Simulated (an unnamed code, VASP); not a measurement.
Cu19Mo: VASP beside the unnamed code

```
Cu Mo
1.0
     4.97511    0.00000    0.00000
    -2.48756    4.30857    0.00000
     0.00000    0.00000   20.12436
Cu Mo
19 1
Direct
  0.00000 0.00000 0.29839
  0.99933 0.49966 0.29871
  0.50034 0.00067 0.29871
  0.50034 0.49966 0.29871
  0.33316 0.16658 0.39862
  0.33333 0.66667 0.39889
  0.83342 0.16658 0.39862
  0.83342 0.66684 0.39862
  0.66667 0.33333 0.49914
  0.66773 0.83386 0.49922
  0.16614 0.33227 0.49922
  0.16614 0.83386 0.49922
  0.00079 0.50040 0.60012
  0.00000 0.00000 0.60062
  0.49960 0.50040 0.60012
  0.49960 0.99921 0.60012
  0.33523 0.16762 0.70209
  0.83238 0.66477 0.70209
  0.83238 0.16762 0.70209
  0.33333 0.66667 0.70666
```

Alike in both runs: functional LDA; k mesh 9 × 9 × 1; occupations methfessel-paxton of order 1, width 0.1 eV; no spin polarisation.

The unnamed code relaxed the structure, and its values are those at the end. VASP's run is a single point on that final structure, the one shown.

|  | VASP | unnamed code |
| --- | --- | --- |
| version | VASP 6.6.1 | unnamed code |
| potentials or method | VASP PAW LDA potentials, release 64 (Cu, Mo_sv) | scalar-relativistic, plane waves, PAW |
| plane-wave cutoff (eV) | 520 | 420 |
| valence electrons in the cell | 223 | 375 |

|  | VASP | unnamed code | unnamed code less VASP |
| --- | --- | --- | --- |
| gap on the k mesh at the Fermi level (eV) | none | none | - |
| rms of the force components (eV/Å) | 0.012 | 0.001 | -0.0112 |

The unnamed code warns that its potentials were made for another functional, while VASP's fit it. LDA's correlation is that of Perdew and Zunger in VASP and of Perdew and Wang (1992) in the unnamed code. A gap of «none» marks a metal or a gap that the smearing closes. VASP's potentials hold 223 valence electrons a cell and the unnamed code's 375, so a difference there can come from the potentials and not from the codes. The unnamed code's warnings: vacuum density over bound.

Run times:

|  | VASP | unnamed code |
| --- | --- | --- |
| wall time | not given | 101 s |
| run on | 1 core | 4 threads |
| processor | Intel Xeon Platinum 8488C (Sapphire Rapids) | Intel Xeon Platinum 8488C (Sapphire Rapids) |
| launch command | `mpirun -np 1 vasp_std > vasp.out` | `dft run input.yaml --threads 4 --pin off --max-ram 10240MiB --backend cpu --events-out ev --progress --plain --runs-dir out` |

Each time is that of a single run on a host shared with other jobs, which can slow it. The unnamed code's time covers its whole relaxation, of 3 steps. The unnamed code was a development build. These times show the scale of the cost.
